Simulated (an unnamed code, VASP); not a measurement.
# One calculation of Ge, two programs

POSCAR

```
Ge
1.0
    3.9976142537      0.0000000000      0.0000000000
   -1.9988071268      3.4620354983      0.0000000000
    0.0000000000      0.0000000000      6.5928200248
Ge
4
Direct
    0.3333333333      0.6666666667      0.0003696474
    0.6666666667      0.3333333333      0.5003696474
    0.3333333333      0.6666666667      0.3746303526
    0.6666666667      0.3333333333      0.8746303526
```

Contents of INCAR.step1:

```
SYSTEM = Ge
ALGO = Normal
EDIFF = 1E-5
ENCUT = 520
GGA = PE
ISIF = 2
ISMEAR = 0
KPAR = 8
LASPH = .True.
LREAL = .False.
LWAVE = .True.
NBANDS = 36
NELM = 80
PREC = Accurate
SIGMA = 0.01
```

Contents of INCAR.step2:

```
SYSTEM = Ge
AEXX = 0.25
ALGO = Normal
EDIFF = 1E-6
ENCUT = 520
GGA = PE
ISIF = 2
ISMEAR = 0
ISTART = 1
KPAR = 8
LASPH = .True.
LCHARG = .True.
LHFCALC = .True.
LREAL = .False.
LVHAR = .True.
LWAVE = .False.
NBANDS = 36
NELM = 80
PREC = Accurate
PRECFOCK = Normal
SIGMA = 0.01
```

KPOINTS

```
k-points
0
Gamma
  6 6 4
  0 0 0
```

Input for the unnamed code:

```yaml
crystal:
  lattice:
    - [3.9976142537, 0.0, 0.0]
    - [-1.9988071268, 3.4620354983, 0.0]
    - [0.0, 0.0, 6.5928200248]
  atoms:
    - { symbol: Ge, position: [0.3333333333, 0.6666666667, 0.0003696474] }
    - { symbol: Ge, position: [0.6666666667, 0.3333333333, 0.5003696474] }
    - { symbol: Ge, position: [0.3333333333, 0.6666666667, 0.3746303526] }
    - { symbol: Ge, position: [0.6666666667, 0.3333333333, 0.8746303526] }
kpoints:
  mp_grid: { grid: [6, 6, 4] }
  band_path:
    path:
      - [0.0, 0.0, 0.0]
      - [0.5, 0.0, 0.0]
      - [0.3333333333, 0.3333333333, 0.0]
      - [0.0, 0.0, 0.5]
      - [0.5, 0.0, 0.5]
      - [0.3333333333, 0.3333333333, 0.5]
      - [0.0, 0.0, 0.05]
      - [0.0, 0.0, 0.15]
    npoints: 1
hamiltonian:
  xc: pbe0
scf:
  occupations: { method: fixed }
  n_extra_bands: 5
output:
  forces: true
  stress: true
  eigenvalues: true
  write_density: true
  write_potential: true
  elf: true
  volumetric_format: npy
```

Alike in both runs: task single point; functional PBE0; k mesh 6 × 6 × 4; no spin polarisation.

```csv
,VASP,unnamed code
version,VASP 6.6.1,unnamed code
potentials or method,"VASP PAW PBE potentials, release 64 (Ge_d)","plane waves, PAW"
plane-wave cutoff (eV),520,420
occupations,"gaussian, width 0.01 eV",fixed
valence electrons in the cell,56,56
```

VASP gave:

```
gap on the k mesh at the Fermi level (eV)                     : 1.02
pressure (GPa)                                                : 0.1
traceless stress, the component that is largest in VASP (GPa) : -0.07
rms of the force components (eV/Å)                            : 0.004
```

Problem. Estimate the unnamed code's values.

Solution. gap on the k mesh at the Fermi level (eV): 0.98; pressure (GPa): 0.2; traceless stress, the component that is largest in VASP (GPa): -0.07; rms of the force components (eV/Å): 0.003.

Atom by atom the forces differ by 0.001 eV/Å (rms over components). The unnamed code's warnings: stress exchange threshold loose, stress scf threshold loose.

Time and hardware:

|  | unnamed code | VASP |
| --- | --- | --- |
| wall time | 123 s | not given |
| run on | 4 threads | 8 cores (one MPI rank each) |
| processor | Intel Xeon Platinum 8259CL (Skylake/Cascade Lake) | AMD EPYC 9R45 (Zen 5) |
| launch command | `dft run input.yaml --threads 4 --pin off --max-ram 7372MiB --backend cpu --events-out ev --progress --plain --runs-dir out` | `mpirun -np 8 vasp_std > vasp.out` |

Each time is that of a single run on a shared host, so it is rough. A run may also have computed things that aren't shown. The unnamed code was a development build. These times show the scale of the cost.
